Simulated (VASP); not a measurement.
A run of VASP 6.6.1 is set up as follows.

File INCAR:

```
SYSTEM = Si20H8Cl3
PREC = Accurate
ENCUT = 400
EDIFF = 1E-6
ISMEAR = -1
SIGMA = 0.05
LREAL = Auto
LASPH = .True.
NELM = 120
ALGO = Normal
ISIF = 2
LWAVE = .False.
LCHARG = .False.
GGA = PE
NBANDS = 76
GGA_COMPAT = .False.
NELMDL = -8
```

Contents of KPOINTS:

```
Automatic mesh
0
Gamma
  1 1 1
  0 0 0
```

Contents of POSCAR:

```
Si20H8Cl3
1.0
    7.6791800000      0.0000000000      0.0000000000
    0.0000000000      7.6791800000      0.0000000000
    0.0000000000      0.0000000000     19.2197350000
H Si Cl
8 20 3
Direct
    0.4093926695      0.0000000000      0.0520298537
    0.0906086327      0.0000000000      0.0520298537
    0.9093939718      0.0000000000      0.0520298537
    0.5906099349      0.0000000000      0.0520298537
    0.4093926695      0.5000013022      0.0520298537
    0.0906086327      0.5000013022      0.0520298537
    0.9093939718      0.5000013022      0.0520298537
    0.5906099349      0.5000013022      0.0520298537
    0.2500006511      0.0000000000      0.0970616921
    0.7500019533      0.0000000000      0.0970616921
    0.2500006511      0.5000013022      0.0970616921
    0.7500019533      0.5000013022      0.0970616921
    0.2489067843      0.2513028735      0.1642998720
    0.7397925299      0.2607700301      0.1693831887
    0.2339182048      0.7530882204      0.1677910752
    0.7389851521      0.7527496425      0.1695809021
   -0.0057948896      0.2392442943      0.2307784160
    0.4795173443      0.2560690074      0.2333122699
   -0.0155876018      0.7621777325      0.2372509298
    0.4957821017      0.7411468412      0.2433644376
   -0.0058339562      0.0026956003      0.3063934024
    0.5227511271     -0.0119804458      0.3075848861
   -0.0279456921      0.5026578359      0.2971164795
    0.4757148550      0.4845699671      0.3027305007
    0.2562252741      0.1128375686      0.3371690609
    0.7501451978      0.0925228996      0.3694067582
    0.2151271360      0.4181696483      0.3616491070
    0.7295700843      0.4131170255      0.3645003430
    0.7591305322     -0.0087639566      0.4684976146
    0.2438671837      0.4461674293      0.4732583462
    0.7745748895      0.5259936608      0.4579667722
```

Potentials or basis: VASP PAW PBE potentials, release 64 (H, Si, Cl).

Run with:

```console
$ cat potpaw_PBE.64/H/POTCAR potpaw_PBE.64/Si/POTCAR potpaw_PBE.64/Cl/POTCAR > POTCAR
$ mpirun -np 1 vasp_gam > vasp.out
```

(1) What does it give for the largest force?

(2) Predict the band gap on the k mesh.

Results:

(1) 2.399 eV/Å.

(2) zero (an odd number of electrons rules out a gap without spin polarisation).

Caveat: the k points lie up to 0.82 Å⁻¹ apart, too coarse for converged energies and pressures of a metal; the atoms stand as in a frame of molecular dynamics; there is no dipole correction, which matters where the two faces differ; an odd number of electrons without spin polarisation forces a metal; a magnetic or distorted state may lie lower.

The PBE single point behind this (31 atoms in its input) took 6.1 min of wall time on one MPI rank of Intel Xeon 8481C. The host was shared with other jobs, which can slow a run.
